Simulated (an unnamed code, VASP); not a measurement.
## One calculation of Hg, two programs

```xyz
2
Lattice="0.0000 3.1464 3.1464 3.1464 0.0000 3.1464 3.1464 3.1464 0.0000" Properties=species:S:1:pos:R:3 pbc="T T T"
Hg    0.7866    0.7866    0.7866
Hg    5.5062    5.5062    5.5062
```

Alike in both runs: task relaxation of cell and atoms; functional RPBE; k mesh 9 × 9 × 9; occupations fermi-dirac, width 0.1 eV; no spin polarisation.

```csv
,VASP,unnamed code
version,VASP 6.6.1,unnamed code
potentials or method,"VASP PAW PBE potentials, release 64 (Hg), cutoff 500 eV","plane waves (420 eV) with PAW, scalar-relativistic"
valence electrons in the cell,24,40
```

The unnamed code gave:

```
gap on the k mesh at the Fermi level, each at its own relaxed structure (eV) : 3.87
relaxed volume (Å³/atom)                                                     : 133.41
relaxed cell length with the largest relative difference (Å)                 : 7.226
```

Which values does VASP return?

gap on the k mesh at the Fermi level, each at its own relaxed structure (eV): 2.85; relaxed volume (Å³/atom): 91.65; relaxed cell length with the largest relative difference (Å): 6.376.

VASP's potentials were made for PBE, not for RPBE. One of these differences is far larger than is usual between the two programs; its cause wasn't traced. VASP's potentials hold 24 valence electrons a cell and the unnamed code's 40, so a difference there can come from the potentials and not from the codes. The unnamed code's warnings: xc potential rough in thin density.

Spin-orbit coupling is off throughout. Noted on VASP's run: the volume moved by over 15 %.
